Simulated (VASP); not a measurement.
# TlOs (L11 type) (R-3m) in VASP: single point with r2SCAN

Aim: the single point of TlOs (L11 type) with r2SCAN.

Everything below comes from runs of VASP 6.6.1. Logs are shortened: lines on timing, memory, paths and dates and some standing lists are left out, and cuts for length are marked.

**1. The cell of the first run**

Symmetry: R-3m, No. 166, trigonal system. Conventional cell: a = 3.075 Å, b = 3.075 Å, c = 13.175 Å, α = 90.00°, β = 90.00°, γ = 120.00°. Os (site symmetry -3m) has 6 Tl at 2.82 Å and 6 Os at 3.07 Å within 3.7 Å. Within 3.7 Å of Tl (site symmetry -3m) lie 6 Os at 2.82 Å and 6 Tl at 3.07 Å.

**2. Single point, r2SCAN**

POSCAR reads:

```
TlOs
1.0
    1.5374127664     -0.8876256745      4.3915178810
    0.0000000000      1.7752513491      4.3915178810
   -1.5374127664     -0.8876256745      4.3915178810
Os Tl
1 1
Direct
    0.0000000000      0.0000000000      0.0000000000
    0.5000000000      0.5000000000      0.5000000000
```

INCAR.step1 reads:

```
PREC = Accurate
ENCUT = 520
ISMEAR = -1
SIGMA = 0.05
LREAL = False
LASPH = True
NELM = 60
NBANDS = 18
GGA = PE
ALGO = Normal
EDIFF = 1E-4
LWAVE = True
LCHARG = False
```

INCAR.step2 reads:

```
PREC = Accurate
ENCUT = 520
EDIFF = 1E-7
ISMEAR = -1
SIGMA = 0.05
LREAL = False
LASPH = True
NELM = 60
ALGO = Normal
ISIF = 2
LWAVE = False
LCHARG = False
METAGGA = R2SCAN
LMIXTAU = True
NBANDS = 18
ISTART = 1
```

KPOINTS reads:

```
regular mesh
0
Gamma
  12 12 12
```

Potentials or basis: VASP PAW PBE potentials, release 64 (Os, Tl_d).

Started as:

```console
$ cat potpaw_PBE.64/Os/POTCAR potpaw_PBE.64/Tl_d/POTCAR > POTCAR
$ cp INCAR.step1 INCAR
$ mpirun -np 1 vasp_std > vasp.out
$ cp INCAR.step2 INCAR
$ mpirun -np 1 vasp_std > vasp.out
```

OUTCAR:

```text
PREC = Accurate
   ENCUT = 520
   EDIFF = 1E-7
   ISMEAR = -1
   LREAL = False
   LASPH = True
   NELM = 60
   ISIF = 2
   METAGGA = R2SCAN
   ISTART = 1

 ion  position               nearest neighbor table
   1  0.000  0.000  0.000-   2 2.82   2 2.82   2 2.82   2 2.82   2 2.82   2 2.82
   2  0.500  0.500  0.500-   1 2.82   1 2.82   1 2.82   1 2.82   1 2.82   1 2.82

  LATTYP: Found a trigonal (rhomboedric) cell.
 ALAT       =     4.7367654208
 COS(alpha) =     0.7893084072

  Lattice vectors:

 A1 = (   1.5374127664,  -0.8876256745,   4.3915178810)
 A2 = (   0.0000000000,   1.7752513491,   4.3915178810)
 A3 = (  -1.5374127664,  -0.8876256745,   4.3915178810)

Analysis of symmetry for initial positions (statically):
=====================================================================
 Subroutine PRICEL returns:
 Original cell was already a primitive cell.

 Routine SETGRP: Setting up the symmetry group for a
 trigonal (rhombohedral) supercell.

 Subroutine GETGRP returns: Found 12 space group operations
 (whereof 12 operations were pure point group operations)
 out of a pool of 12 trial point group operations.

The static configuration has the point symmetry D_3d.

Analysis of symmetry for dynamics (positions and initial velocities):
=====================================================================
 Subroutine PRICEL returns:
 Original cell was already a primitive cell.

 Routine SETGRP: Setting up the symmetry group for a
 trigonal (rhombohedral) supercell.

 Subroutine GETGRP returns: Found 12 space group operations
 (whereof 12 operations were pure point group operations)
 out of a pool of 12 trial point group operations.

The dynamic configuration has the point symmetry D_3d.

 Subroutine INISYM returns: Found 12 space group operations
 (whereof 12 operations are pure point group operations),
 and found     1 'primitive' translations

----------------------------------------------------------------------------------------

                                     Primitive cell

  volume of cell :      35.9572

  direct lattice vectors                    reciprocal lattice vectors
     1.537412766 -0.887625674  4.391517881     0.325221704 -0.187766838  0.075903900
     0.000000000  1.775251349  4.391517881     0.000000000  0.375533677  0.075903900
    -1.537412766 -0.887625674  4.391517881    -0.325221704 -0.187766838  0.075903900

  length of vectors
     4.736765421  4.736765421  4.736765421     0.383127844  0.383127844  0.383127844

  position of ions in fractional coordinates (direct lattice)
     0.000000000  0.000000000  0.000000000
     0.500000000  0.500000000  0.500000000

  ion indices of the primitive-cell ions
   primitive index   ion index
                 1           1
                 2           2

----------------------------------------------------------------------------------------

 KPOINTS: regular mesh

Automatic generation of k-mesh.
 Grid dimensions read from file:
 generate k-points for:   12   12   12

 Generating k-lattice:

  Cartesian coordinates                     Fractional coordinates (reciprocal lattice)
     0.027101809 -0.015647237  0.006325325     0.083333333  0.000000000 -0.000000000
     0.000000000  0.031294473  0.006325325     0.000000000  0.083333333  0.000000000
    -0.027101809 -0.015647237  0.006325325    -0.000000000  0.000000000  0.083333333

  Length of vectors
     0.031927320  0.031927320  0.031927320

  Shift w.r.t. Gamma in fractional coordinates (k-lattice)
     0.000000000  0.000000000  0.000000000

 Subroutine IBZKPT returns following result:
 ===========================================

 Found    189 irreducible k-points:

 Following reciprocal coordinates:
            Coordinates               Weight
  0.000000  0.000000  0.000000      1.000000
  0.083333 -0.000000  0.000000      6.000000
  0.166667 -0.000000  0.000000      6.000000
  0.250000  0.000000  0.000000      6.000000
  0.333333 -0.000000  0.000000      6.000000
  0.416667 -0.000000  0.000000      6.000000
[... 16 lines left out ...]
  0.500000  0.166667  0.000000     12.000000
 -0.416667  0.166667 -0.000000     12.000000
 [... further k-points ...]
   k-points           NKPTS =    189   k-points in BZ     NKDIM =    189   number of bands    NBANDS=     18
   number of dos      NEDOS =    301   number of ions     NIONS =      2
   total plane-waves  NPLWV =  46656
   dimension x,y,z NGX =    36 NGY =   36 NGZ =   36
   dimension x,y,z NGXF=    72 NGYF=   72 NGZF=   72
   ions per type =               1   1
   NGX,Y,Z   is equivalent  to a cutoff of  12.63, 12.63, 12.63 a.u.
   NGXF,Y,Z  is equivalent  to a cutoff of  25.27, 25.27, 25.27 a.u.
 SYSTEM =  unknown system
   PREC   = accura    normal or accurate (medium, high low for compatibility)
   ISTART =      1    job   : 0-new  1-cont  2-samecut
   ICHARG =      0    charge: 1-file 2-atom 10-const
   ISPIN  =      1    spin polarized calculation?
   LNONCOLLINEAR =      F non collinear calculations
   LSORBIT =      F    spin-orbit coupling
   LASPH  =      T    aspherical Exc in radial PAW
   ENCUT  =  520.0 eV  38.22 Ry    6.18 a.u.   8.81  8.81  8.81*2*pi/ulx,y,z
   NELM   =     60;   NELMIN=  2; NELMDL=  0     # of ELM steps
   EDIFF  = 0.1E-06   stopping-criterion for ELM
   LREAL  =      F    real-space projection
   EDIFFG = 0.1E-05   stopping-criterion for IOM
   NSW    =      0    number of steps for IOM
   IBRION =     -1    ionic relax: 0-MD 1-quasi-New 2-CG
   NFREE  =      0    steps in history (QN), initial steepest desc. (CG)
   ISIF   =      2    stress and relaxation
   ISYM   =      2    0-nonsym 1-usesym 2-fastsym
   POTIM  = 0.5000    time-step for ionic-motion
   TEBEG  =    0.0;   TEEND  =   0.0 temperature during run
   PSTRESS=    0.0 pullay stress
   NELECT =      21.0000    total number of electrons
   NUPDOWN=      -1.0000    fix difference up-down
   EMIN   =  10.00;   EMAX   =-10.00  energy-range for DOS
   EFERMI =   0.00;   METHOD = LEGACY
   ISMEAR =    -1;   SIGMA  =   0.05  broadening in eV -4-tet -1-fermi 0-gaus
   EFERMI_NEDOS =   21; number of points for ismear=-14 and -15
   IALGO  =     38    algorithm
   IMIX   =      4    mixing-type and parameters
     AMIX     =   0.40;   BMIX     =  1.00
     AMIX_MAG =   1.60;   BMIX_MAG =  1.00
  volume/ion in A,a.u.               =      17.98       121.33
  Fermi-wavevector in a.u.,A,eV,Ry     =   1.368419  2.585937 25.477879  1.872571
  Thomas-Fermi vector in A             =   2.494385
   LORBIT       =      0    0 simple, 1 ext, 2 COOP (PROOUT), +10 PAW based schemes
   METAGGA = R2SCAN    functional components
   LHFCALC =     F    Hartree Fock is set to
   AEXX    =    0.0000 exact exchange contribution
   IVDW    =     0    specifies the selected vdW correction
   LEPSILON=     F    determine dielectric tensor
   LRPA    =     F    only Hartree local field effects (RPA)
 non-spin polarized calculation
  energy-cutoff  :      520.00
  volume of cell :       35.96
 maximum number of plane-waves:       984
   NGX = 17   NGY = 17   NGZ = 17

 number of electron      20.9999998 magnetization

 Free energy of the ion-electron system (eV)
  ---------------------------------------------------
  ext. energy  EPLUGINS =         0.00000000
  ---------------------------------------------------
  free energy    TOTEN  =      -103.84665796 eV

  energy without entropy =     -103.83280839  energy(sigma->0) =     -103.83973318

 E-fermi :   9.1121     XC(G=0): -13.6970

 val. band max:        9.1101596244   @ k =   0.4167   0.3333   0.0833
 cond. band min:       9.1166863073   @ k =   0.5000   0.2500   0.1667
 fundamental gap:      0.0065266829
 Fermi energy:         9.1120605221

 k-point     1 :       0.0000    0.0000    0.0000
  band No.  band energies     occupation
      1      -4.1144      2.00000
      2      -3.6650      2.00000
      3      -3.6650      2.00000
      4      -2.9926      2.00000
      5      -2.9926      2.00000
      6      -2.9716      2.00000
[... 10 lines left out ...]
     17      22.2122      0.00000
     18      25.6665      0.00000

 k-point     2 :       0.0833   -0.0000    0.0000
  band No.  band energies     occupation
      1      -4.0246      2.00000
      2      -3.6848      2.00000
      3      -3.5981      2.00000
      4      -3.0438      2.00000
      5      -2.9977      2.00000
      6      -2.8131      2.00000
[... 10 lines left out ...]
     17      22.4381      0.00000
     18      24.9034      0.00000

 k-point     3 :       0.1667   -0.0000    0.0000
  band No.  band energies     occupation
      1      -3.9205      2.00000
      2      -3.6367      2.00000
      3      -3.4116      2.00000
      4      -3.1797      2.00000
      5      -3.0106      2.00000
      6      -2.2894      2.00000
[... 10 lines left out ...]
     17      22.6886      0.00000
     18      23.8044      0.00000

 k-point     4 :       0.2500    0.0000    0.0000
  band No.  band energies     occupation
      1      -4.0094      2.00000
      2      -3.4061      2.00000
      3      -3.3558      2.00000
      4      -3.1564      2.00000
      5      -3.0163      2.00000
      6      -1.3382      2.00000
[... 375 lines left out ...]
      4      -3.1914      2.00000
      5      -2.8915      2.00000
      6       0.7974      2.00000
[... 10 lines left out ...]
     17      20.6553      0.00000
     18      24.2555      0.00000

 k-point    23 :       0.5000    0.1667    0.0000
  band No.  band energies     occupation
      1      -3.9398      2.00000
      2      -3.6294      2.00000
      3      -3.2593      2.00000
      4      -3.1289      2.00000
      5      -2.8365      2.00000
      6       2.3519      2.00000
[... 10 lines left out ...]
     17      20.1799      0.00000
     18      22.6683      0.00000

 k-point    24 :      -0.4167    0.1667   -0.0000
  band No.  band energies     occupation
      1      -3.9667      2.00000
      2      -3.6433      2.00000
      3      -3.2815      2.00000
      4      -3.0230      2.00000
      5      -2.8438      2.00000
      6       3.7540      2.00000
[... 10 lines left out ...]
     17      19.8442      0.00000
     18      22.8585      0.00000

 [... further k-points ...]

------------------------ aborting loop because EDIFF is reached ----------------------------------------

  FORCE on cell =-STRESS in cart. coord.  units (eV):
  Direction    XX          YY          ZZ          XY          YZ          ZX
  --------------------------------------------------------------------------------------
  -------------------------------------------------------------------------------------
  Total        0.0839744      0.0839744      0.0838949      0.0000000      0.0000000     -0.0000000
  in kB        3.7417216      3.7417216      3.7381760      0.0000000      0.0000000     -0.0000000
  external PRESSURE =       3.7405397 kB  Pullay stress =       0.0000000 kB

 VOLUME and BASIS-vectors are now :
 -----------------------------------------------------------------------------
  energy-cutoff  :      520.00
  volume of cell :       35.96
      direct lattice vectors                 reciprocal lattice vectors
     1.537412766 -0.887625674  4.391517881     0.325221704 -0.187766838  0.075903900
     0.000000000  1.775251349  4.391517881     0.000000000  0.375533677  0.075903900
    -1.537412766 -0.887625674  4.391517881    -0.325221704 -0.187766838  0.075903900

 POSITION                                       TOTAL-FORCE (eV/Angst)
 -----------------------------------------------------------------------------------
      0.00000      0.00000      0.00000         0.000000      0.000000     -0.000000
      0.00000      0.00000      6.58728         0.000000     -0.000000      0.000000
 -----------------------------------------------------------------------------------
    total drift:                               -0.000000     -0.000000      0.000000

  FREE ENERGIE OF THE ION-ELECTRON SYSTEM (eV)
  ---------------------------------------------------
  free  energy   TOTEN  =      -103.8466579631 eV

  energy  without entropy=     -103.8328083931  energy(sigma->0) =     -103.83973318
```

It took 34 min on 1 thread of Oxide Virtual Turin-like, shared host; peak memory 0.28 GiB.

What came out:

```yaml
Free_energy: -103.8467 eV
Pressure: 0.4 GPa
Band_gap_on_the_k_mesh: zero (an odd number of electrons rules out a gap without spin polarisation)
```

Levels at points of the mesh, in eV from the Fermi level:
```tsv
k point	band 7	band 8	band 9	band 10	band 11	band 12	band 13	band 14
(0.00, 0.00, 0.00)	-4.18	-1.60	-1.60	-1.58	0.09	0.09	4.25	11.75
(0.50, 0.00, 0.00)	-5.10	-4.62	-3.06	-1.41	1.31	2.75	3.94	6.25
(0.50, 0.50, 0.00)	-3.76	-3.43	-0.75	-0.41	-0.30	1.35	2.51	5.59
(0.50, 0.50, 0.50)	-7.90	-2.77	-1.89	-1.89	-0.38	-0.38	11.94	12.26
```

Caveat: the PAW data sets were made with another functional, which shifts forces and pressure a little; spin-orbit coupling is left out, which moves the levels of the heavy elements.
